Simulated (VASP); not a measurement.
Input of a VASP 6.6.1 run:

Contents of INCAR:

```
  ALGO = Normal
  EDIFF = 1E-6
  ENCUT = 500
  GGA = PE
  GGA_COMPAT = F
  ISIF = 2
  ISMEAR = 0
  LASPH = T
  LCHARG = F
  LREAL = F
  LWAVE = F
  NBANDS = 14
  NELM = 120
  PREC = Accurate
  SIGMA = 0.1
```

Contents of KPOINTS:

```
k-points
0
Gamma
  6 6 6
```

File POSCAR:

```
H3Pt
1.0
    0.0000000000      2.6725519445      2.6725519445
    2.6725519445      0.0000000000      2.6725519445
    2.6725519445      2.6725519445      0.0000000000
H Pt
3 1
Direct
    0.5000000000      0.5000000000      0.5000000000
    0.2500000000      0.2500000000      0.2500000000
    0.7500000000      0.7500000000      0.7500000000
    0.0000000000      0.0000000000      0.0000000000
```

Potentials or basis: VASP PAW PBE potentials, release 64 (H, Pt).

Launch:

```sh
$ cat potpaw_PBE.64/H/POTCAR potpaw_PBE.64/Pt/POTCAR > POTCAR
$ mpirun -np 1 vasp_std > vasp.out
```

Question: Predict the pressure.

Answer: -25.1 GPa.

Question: What does it give for the band gap on the k mesh?

Answer: Zero (an odd number of electrons rules out a gap without spin polarisation).

Caveat: the cell stands under tension; spin-orbit coupling is left out, which moves the levels of the heavy elements; an odd number of electrons without spin polarisation forces a metal; a magnetic or distorted state may lie lower.

Cost: the PBE single point behind this (4 atoms in its input) took 9.7 s of wall time on one MPI rank of Intel Xeon 8481C. The host was shared with other jobs, which can slow a run.
